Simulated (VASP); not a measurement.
# Si48H21CN in VASP: a series of runs, part 2 of 3

VASP 6.6.1. Earlier steps stand in the parts before.

## (3) Single point, LDA

INCAR

```
SYSTEM = Si48H21CN
PREC = Accurate ; ENCUT = 520
EDIFF = 1E-6 ; ISMEAR = 0
SIGMA = 0.03 ; LREAL = Auto
LASPH = .True. ; NELM = 120
ALGO = Normal ; ISIF = 2
LWAVE = .False. ; LCHARG = .False.
NBANDS = 152 ; GGA_COMPAT = .False.
NELMDL = -8
```

KPOINTS

```
Automatic mesh
0
Gamma
  1 1 1
  0 0 0
```

POSCAR

```
Si48H21CN
1.0
    7.6805940000      7.6805940000      0.0000000000
   -7.6805940000      7.6805940000      0.0000000000
    0.0000000000      0.0000000000     23.4276500000
Si H N C
48 21 1 1
Direct
   -0.3107288300      0.3121050300      0.4091026000
   -0.1841839500     -0.3121555500      0.4089520200
    0.0378571900     -0.0387895500      0.4412524600
    0.3124595700      0.1845935900      0.4090221300
   -0.0359098200     -0.4563385200      0.4388528300
    0.1913754000     -0.1928002000      0.4194759800
    0.4590341800      0.0394151400      0.4390307800
    0.5430303800     -0.5432515600      0.4372716700
   -0.1215673800      0.3901837500      0.3779853800
   -0.1102325300     -0.1233279200      0.3775049400
    0.1234874800      0.1097068900      0.3780157200
    0.3882920600      0.3742079100      0.3764258300
    0.1120494000     -0.3703767500      0.3749032300
    0.3717547100     -0.1122981000      0.3776425500
    0.6108106000      0.1238182100      0.3770738700
    0.6261290700     -0.3884582500      0.3768086800
    0.0008499900      0.2499039700      0.3248477600
   -0.0006684000     -0.2498042700      0.3113780400
    0.2501195300     -0.0016038200      0.3127743000
    0.4998258400      0.2491526300      0.3119145600
    0.2497590200     -0.4994426000      0.3243198600
    0.4992810800     -0.2494154000      0.3251070200
    0.7500243100     -0.0003297200      0.3245429100
    0.7513872000     -0.5004550800      0.3122900600
   -0.1269687500      0.1273241300      0.2649546200
   -0.1237385100     -0.3760193100      0.2559043900
    0.1231932500     -0.1230784300      0.2560637300
    0.3752806300      0.1222484600      0.2565723500
    0.1268157400     -0.6271110300      0.2646731100
    0.3736469900     -0.3731072200      0.2647605200
    0.6265549200     -0.1267145900      0.2648708900
    0.6240991300     -0.6240297800      0.2565433700
   -0.2486703900      0.2487876600      0.2023509100
   -0.2516806500     -0.2486691200      0.2023568500
   -0.0042929600      0.0045799000      0.2026218800
    0.2489295100      0.2508037700      0.2025031100
    0.0040469600     -0.5038723200      0.2026570500
    0.2511436600     -0.2510893300      0.2024903700
    0.5036457700     -0.0039908600      0.2027465800
    0.4964892000     -0.4961801800      0.2028442200
   -0.1250000000      0.3750000000      0.1455080000
   -0.1250000000     -0.1250000000      0.1455080000
    0.1250000000      0.1250000000      0.1455080000
    0.3750000000      0.3750000000      0.1455080000
    0.1250000000     -0.3750000000      0.1455080000
    0.3750000000     -0.1250000000      0.1455080000
    0.6250000000      0.1250000000      0.1455080000
    0.6250000000     -0.3750000000      0.1455080000
   -0.0483720000      0.2983720000      0.1067120000
   -0.2016280000      0.4516280000      0.1067120000
   -0.0483720000     -0.2016280000      0.1067120000
   -0.2016280000     -0.0483720000      0.1067120000
    0.2016280000      0.0483720000      0.1067120000
    0.0483720000      0.2016280000      0.1067120000
    0.4516280000      0.2983720000      0.1067120000
    0.2983720000      0.4516280000      0.1067120000
    0.2016280000     -0.4516280000      0.1067120000
    0.0483720000     -0.2983720000      0.1067120000
    0.4516280000     -0.2016280000      0.1067120000
    0.2983720000     -0.0483720000      0.1067120000
    0.7016280000      0.0483720000      0.1067120000
    0.5483720000      0.2016280000      0.1067120000
    0.7016280000     -0.4516280000      0.1067120000
    0.5483720000     -0.2983720000      0.1067120000
    0.1572912900     -0.3143552800      0.5056004700
    0.2083834000     -0.1769242500      0.5238327300
    0.4183562000     -0.2325412400      0.4996651200
    0.3569756400     -0.3368076700      0.5519623000
    0.3644097500     -0.3808158700      0.4785584300
    0.2252914500     -0.2502456700      0.4972665000
    0.3490511000     -0.3036655300      0.5079207600
```

Potentials or basis: VASP PAW LDA potentials, release 64 (Si, H, N, C).

On the command line:

```sh
cat potpaw_LDA.64/Si/POTCAR potpaw_LDA.64/H/POTCAR potpaw_LDA.64/N/POTCAR potpaw_LDA.64/C/POTCAR > POTCAR
mpirun -np 1 vasp_gam > vasp.out
```

OUTCAR:

```text
SYSTEM = Si48H21CN
   PREC = Accurate
   ENCUT = 520
   EDIFF = 1E-6
   ISMEAR = 0
   LREAL = Auto
   LASPH = .True.
   NELM = 120
   ISIF = 2
   NELMDL = -8

 ion  position               nearest neighbor table
   1  0.689  0.312  0.409-   8 2.33  15 2.34   9 2.34  24 3.12  20 3.14
   2  0.816  0.688  0.409-  10 2.32  16 2.35   5 2.35  18 3.11  24 3.13
   3  0.038  0.961  0.441-  10 2.38  11 2.38   6 2.42
   4  0.312  0.185  0.409-  11 2.32  12 2.35   7 2.35  19 3.10  20 3.13
   5  0.964  0.544  0.439-   2 2.35   9 2.38  13 2.39
   6  0.191  0.807  0.419-  70 1.96  13 2.36  14 2.36   3 2.42
   7  0.459  0.039  0.439-   4 2.35  15 2.38  14 2.38
   8  0.543  0.457  0.437-   1 2.33  16 2.38  12 2.38
   9  0.878  0.390  0.378-   1 2.34  17 2.37   5 2.38  24 2.38
  10  0.890  0.877  0.378-   2 2.32  23 2.37   3 2.38  18 2.39
  11  0.123  0.110  0.378-   4 2.32  17 2.38   3 2.38  19 2.39
  12  0.388  0.374  0.376-   4 2.35  20 2.37  21 2.37   8 2.38
  13  0.112  0.630  0.375-  18 2.33   6 2.36  21 2.37   5 2.39
  14  0.372  0.888  0.378-  19 2.35   6 2.36  22 2.38   7 2.38
  15  0.611  0.124  0.377-   1 2.34  23 2.37  20 2.37   7 2.38
  16  0.626  0.612  0.377-   2 2.35  24 2.37  22 2.38   8 2.38
  17  0.001  0.250  0.325-   9 2.37  29 2.38  11 2.38  25 2.38
  18  0.999  0.750  0.311-  26 2.31  27 2.32  13 2.33  10 2.39   2 3.11
  19  0.250  0.998  0.313-  28 2.32  27 2.33  14 2.35  11 2.39   4 3.10
  20  0.500  0.249  0.312-  32 2.32  28 2.33  12 2.37  15 2.37   4 3.13   1 3.14
  21  0.250  0.501  0.324-  13 2.37  12 2.37  30 2.38  29 2.38
  22  0.499  0.751  0.325-  16 2.38  14 2.38  30 2.38  31 2.38
  23  0.750  1.000  0.325-  15 2.37  10 2.37  31 2.37  25 2.38
  24  0.751  0.500  0.312-  26 2.33  32 2.33  16 2.37   9 2.38   1 3.12   2 3.13
  25  0.873  0.127  0.265-  33 2.37  23 2.38  17 2.38  35 2.38
  26  0.876  0.624  0.256-  18 2.31  37 2.33  24 2.33  34 2.33
  27  0.123  0.877  0.256-  18 2.32  19 2.33  35 2.33  38 2.33
  28  0.375  0.122  0.257-  19 2.32  20 2.33  39 2.33  36 2.33
  29  0.127  0.373  0.265-  36 2.37  17 2.38  21 2.38  37 2.38
  30  0.374  0.627  0.265-  21 2.38  38 2.38  22 2.38  40 2.38
[... 37 lines left out ...]
  68  0.357  0.663  0.552-  71 1.10
  69  0.364  0.619  0.479-  71 1.10
  70  0.225  0.750  0.497-  66 1.03  65 1.03  71 1.49   6 1.96
  71  0.349  0.696  0.508-  67 1.10  68 1.10  69 1.10  70 1.49

  LATTYP: Found a simple tetragonal cell.
 ALAT       =    10.8620002019
 C/A-ratio  =     2.1568449240

  Lattice vectors:

 A1 = (   7.6805940000,   7.6805940000,   0.0000000000)
 A2 = (  -7.6805940000,   7.6805940000,   0.0000000000)
 A3 = (   0.0000000000,   0.0000000000,  23.4276500000)

Analysis of symmetry for initial positions (statically):
=====================================================================
 Subroutine PRICEL returns:
 Original cell was already a primitive cell.

 Routine SETGRP: Setting up the symmetry group for a
 simple tetragonal supercell.

 Subroutine GETGRP returns: Found  1 space group operations
 (whereof  1 operations were pure point group operations)
 out of a pool of 16 trial point group operations.

The static configuration has the point symmetry C_1 .

Analysis of symmetry for dynamics (positions and initial velocities):
=====================================================================
 Subroutine PRICEL returns:
 Original cell was already a primitive cell.

 Routine SETGRP: Setting up the symmetry group for a
 simple tetragonal supercell.

[... 198 lines left out ...]
            Coordinates               Weight
  0.000000  0.000000  0.000000      1.000000
   k-points           NKPTS =      1   k-points in BZ     NKDIM =      1   number of bands    NBANDS=    152
   number of dos      NEDOS =    301   number of ions     NIONS =     71
   total plane-waves  NPLWV = ******
   dimension x,y,z NGX =    84 NGY =   84 NGZ =  180
   dimension x,y,z NGXF=   168 NGYF=  168 NGZF=  360
   ions per type =              48  21   1   1
   NGX,Y,Z   is equivalent  to a cutoff of  12.86, 12.86, 12.77 a.u.
   NGXF,Y,Z  is equivalent  to a cutoff of  25.71, 25.71, 25.55 a.u.
 SYSTEM =  Si48H21CN
   PREC   = accura    normal or accurate (medium, high low for compatibility)
   ISTART =      0    job   : 0-new  1-cont  2-samecut
   ICHARG =      2    charge: 1-file 2-atom 10-const
   ISPIN  =      1    spin polarized calculation?
   LNONCOLLINEAR =      F non collinear calculations
   LSORBIT =      F    spin-orbit coupling
   LASPH  =      T    aspherical Exc in radial PAW
   ENCUT  =  520.0 eV  38.22 Ry    6.18 a.u.  20.20 20.20 43.56*2*pi/ulx,y,z
   NELM   =    120;   NELMIN=  2; NELMDL= -8     # of ELM steps
   EDIFF  = 0.1E-05   stopping-criterion for ELM
   LREAL  =      T    real-space projection
   EDIFFG = 0.1E-04   stopping-criterion for IOM
   NSW    =      0    number of steps for IOM
   IBRION =     -1    ionic relax: 0-MD 1-quasi-New 2-CG
   NFREE  =      0    steps in history (QN), initial steepest desc. (CG)
   ISIF   =      2    stress and relaxation
   ISYM   =      2    0-nonsym 1-usesym 2-fastsym
   POTIM  = 0.5000    time-step for ionic-motion
   TEBEG  =    0.0;   TEEND  =   0.0 temperature during run
   PSTRESS=    0.0 pullay stress
   NELECT =     222.0000    total number of electrons
   NUPDOWN=      -1.0000    fix difference up-down
   EMIN   =  10.00;   EMAX   =-10.00  energy-range for DOS
   EFERMI =   0.00;   METHOD = LEGACY
   ISMEAR =     0;   SIGMA  =   0.03  broadening in eV -4-tet -1-fermi 0-gaus
   EFERMI_NEDOS =   21; number of points for ismear=-14 and -15
   IALGO  =     38    algorithm
   IMIX   =      4    mixing-type and parameters
     AMIX     =   0.40;   BMIX     =  1.00
     AMIX_MAG =   1.60;   BMIX_MAG =  1.00
  volume/ion in A,a.u.               =      38.93       262.72
  Fermi-wavevector in a.u.,A,eV,Ry     =   0.706333  1.334776  6.788039  0.498907
  Thomas-Fermi vector in A             =   1.792086
   LORBIT       =      0    0 simple, 1 ext, 2 COOP (PROOUT), +10 PAW based schemes
   GGA     = CA    functional components
   LHFCALC =     F    Hartree Fock is set to
   AEXX    =    0.0000 exact exchange contribution
   IVDW    =     0    specifies the selected vdW correction
   LEPSILON=     F    determine dielectric tensor
   LRPA    =     F    only Hartree local field effects (RPA)
 non-spin polarized calculation
 Gauss-broadening in eV      SIGMA  =   0.03
  energy-cutoff  :      520.00
  volume of cell :     2764.07
 maximum number of plane-waves:     37192
 NGX is ok and might be reduce to    84

 number of electron     221.9999993 magnetization

 Free energy of the ion-electron system (eV)
  ---------------------------------------------------
  ext. energy  EPLUGINS =         0.00000000
  ---------------------------------------------------
  free energy    TOTEN  =      -364.20229643 eV

  energy without entropy =     -364.20229643  energy(sigma->0) =     -364.20229643

 E-fermi :  -0.8649     XC(G=0):  -4.3483

 val. band max:       -1.0344566620   @ k =   0.0000   0.0000   0.0000
 cond. band min:      -0.6320957078   @ k =   0.0000   0.0000   0.0000
 fundamental gap:      0.4023609542
 Fermi energy:        -0.8648991739

 k-point     1 :       0.0000    0.0000    0.0000
  band No.  band energies     occupation
      1     -20.6924      2.00000
      2     -14.3201      2.00000
      3     -12.4672      2.00000
      4     -11.6217      2.00000
      5     -11.6173      2.00000
      6     -11.5823      2.00000
[... 115 lines left out ...]
    122       1.0525      0.00000
    123       1.0734      0.00000
 [bands above 123 left out]

------------------------ aborting loop because EDIFF is reached ----------------------------------------

  FORCE on cell =-STRESS in cart. coord.  units (eV):
  Direction    XX          YY          ZZ          XY          YZ          ZX
  --------------------------------------------------------------------------------------
  -------------------------------------------------------------------------------------
  Total        8.0989507     -5.3983206    -10.2591823     -0.2337945      0.0189556     -0.5827078
  in kB        4.6945179     -3.1291106     -5.9466857     -0.1355179      0.0109875     -0.3377638
  external PRESSURE =      -1.4604261 kB  Pullay stress =       0.0000000 kB

 VOLUME and BASIS-vectors are now :
 -----------------------------------------------------------------------------
  energy-cutoff  :      520.00
  volume of cell :     2764.07
      direct lattice vectors                 reciprocal lattice vectors
     7.680594000  7.680594000  0.000000000     0.065099132  0.065099132  0.000000000
    -7.680594000  7.680594000  0.000000000    -0.065099132  0.065099132  0.000000000
     0.000000000  0.000000000 23.427650000     0.000000000  0.000000000  0.042684606

 POSITION                                       TOTAL-FORCE (eV/Angst)
 -----------------------------------------------------------------------------------
      2.89686      7.69116      9.58431        -0.185152      0.007140     -0.214381
      0.98290     11.54901      9.58078         0.197013      0.017114     -0.238416
     -7.09190      7.67343     10.33751         0.098961     -0.002257     -0.190488
      0.98209      3.81766      9.58243         0.199569     -0.015723     -0.237957
      3.22914     11.58043     10.28129        -0.152053      0.012804     -0.236714
     -4.72990      7.66965      9.82734         0.068137     -0.022753      0.231953
[... 63 lines left out ...]
     -4.02819      7.48893     11.64979         0.439808      0.306175     -0.300207
     -2.66734      8.02918     11.89939        -0.614667     -0.229256     -0.090396
 -----------------------------------------------------------------------------------
    total drift:                                0.015472     -0.000475      0.027510

  FREE ENERGIE OF THE ION-ELECTRON SYSTEM (eV)
  ---------------------------------------------------
  free  energy   TOTEN  =      -364.2022964289 eV

  energy  without entropy=     -364.2022964289  energy(sigma->0) =     -364.20229643
```

Wall time 20 min (1 thread of Oxide Virtual Turin-like, shared host); peak memory 1.5 GiB.

Results:

| Quantity | Value |
| --- | --- |
| Free energy | -364.2023 eV |
| Largest force | 0.662 eV/Å |

Forces on the atoms (eV/Å):
```
Si  -0.185  0.007 -0.214
Si   0.197  0.017 -0.238
Si   0.099 -0.002 -0.190
Si   0.200 -0.016 -0.238
Si  -0.152  0.013 -0.237
Si   0.068 -0.023  0.232
Si  -0.146 -0.012 -0.244
Si   0.096  0.002 -0.227
Si  -0.116 -0.029  0.025
Si   0.090 -0.057  0.026
Si   0.093  0.058  0.025
Si   0.120 -0.034  0.016
Si  -0.087 -0.030  0.033
Si  -0.079  0.031  0.036
Si  -0.117  0.029  0.021
Si   0.117  0.032  0.020
Si   0.002  0.000 -0.005
Si  -0.022 -0.061  0.091
Si  -0.025  0.059  0.095
Si  -0.007 -0.005  0.151
Si   0.001 -0.001 -0.009
Si   0.001  0.000 -0.012
Si   0.000  0.002 -0.004
Si  -0.005  0.002  0.152
Si   0.002 -0.001 -0.006
Si  -0.005  0.010 -0.008
Si   0.007 -0.004 -0.017
Si  -0.006 -0.008 -0.007
Si  -0.002 -0.004 -0.005
Si   0.001 -0.001 -0.007
Si  -0.002  0.004 -0.007
Si   0.010 -0.001 -0.008
Si  -0.008  0.001 -0.045
Si   0.011  0.000 -0.044
Si   0.013  0.001 -0.044
Si   0.007 -0.002 -0.044
Si  -0.014  0.001 -0.043
Si  -0.009  0.000 -0.043
Si  -0.012 -0.002 -0.042
Si   0.008  0.000 -0.041
Si   0.310  0.007  0.181
Si  -0.331 -0.007  0.201
Si  -0.327  0.016  0.167
Si  -0.274  0.000  0.230
Si   0.315  0.007  0.186
Si   0.307  0.001  0.183
Si   0.298 -0.010  0.208
Si  -0.310 -0.006  0.171
H   -0.132 -0.027 -0.045
H    0.109  0.026  0.045
H   -0.109  0.031  0.051
H    0.135 -0.025 -0.052
H   -0.109 -0.036  0.048
H    0.135  0.032 -0.053
H   -0.110  0.030  0.042
H    0.139 -0.023 -0.035
H   -0.144  0.033 -0.050
H    0.114 -0.026  0.042
H   -0.141 -0.033 -0.048
H    0.113  0.026  0.041
H   -0.131  0.023 -0.041
H    0.109 -0.025  0.045
H   -0.109 -0.022  0.044
H    0.142  0.010 -0.045
H   -0.007 -0.251 -0.018
H   -0.162  0.109  0.081
H   -0.005  0.186 -0.057
H    0.038 -0.023  0.116
H    0.169 -0.078 -0.145
N    0.440  0.306 -0.300
C   -0.615 -0.229 -0.090
```

Caveat: the k points lie up to 0.58 Å⁻¹ apart; there is no dipole correction, which matters where the two faces differ.

[end of part 2 of 3]
